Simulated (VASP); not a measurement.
Wanted: the native input for a VASP 6.6.1 run.

| Property | Result |
| --- | --- |
| Task | single point |
| Functional | LDA |
| Potentials or basis | VASP PAW LDA potentials, release 64 (S, Mo_sv, Se) |
| Cutoff | 400 eV |
| k mesh | 12 × 12 × 1 |
| Occupations | gaussian, width 0.04 eV |
| Spin | no spin polarisation |
| Dipole correction | yes |
| Further INCAR settings | ALGO = Normal; EDIFF = 1e-06; NBANDS = 20; NELMDL = -8 |

The structure of MoSeS lies in POSCAR:

```
MoSeS
1.0
    3.2003250551      0.0000000000      0.0000000000
   -1.6001625275      2.7715627981      0.0000000000
    0.0000000000      0.0000000000     25.7800000000
S Mo Se
1 1 1
Direct
    0.6666666667      0.3333333333      0.2928668997
    0.3333333333      0.6666666667      0.3515354735
    0.6666666667      0.3333333333      0.4168103997
```

One way to write it, as run:

INCAR

```
SYSTEM = MoSeS
PREC = Accurate
ENCUT = 400
EDIFF = 1E-6
ISMEAR = 0
SIGMA = 0.04
LREAL = .FALSE.
LASPH = .TRUE.
NELM = 120
ALGO = Normal
ISIF = 2
LWAVE = .FALSE.
LCHARG = .FALSE.
LDIPOL = .TRUE.
IDIPOL = 3
DIPOL = 0.5 0.5 0.354
GGA = CA
NBANDS = 20
GGA_COMPAT = .FALSE.
NELMDL = -8
```

KPOINTS

```
regular mesh
0
G
  12 12 1
  0 0 0
```

Potentials or basis: VASP PAW LDA potentials, release 64 (S, Mo_sv, Se).

The run is started by

```bash
$ cat potpaw_LDA.64/S/POTCAR potpaw_LDA.64/Mo_sv/POTCAR potpaw_LDA.64/Se/POTCAR > POTCAR
$ mpirun -np 1 vasp_std > vasp.out
```

Results of the run:

```
Largest force          : 0.082 eV/Å
Band gap on the k mesh : 1.69 eV
```

It took 85 s on 1 thread of Intel(R) Xeon(R) Processor (Emerald Rapids) (shared host), peak memory 0.26 GiB.
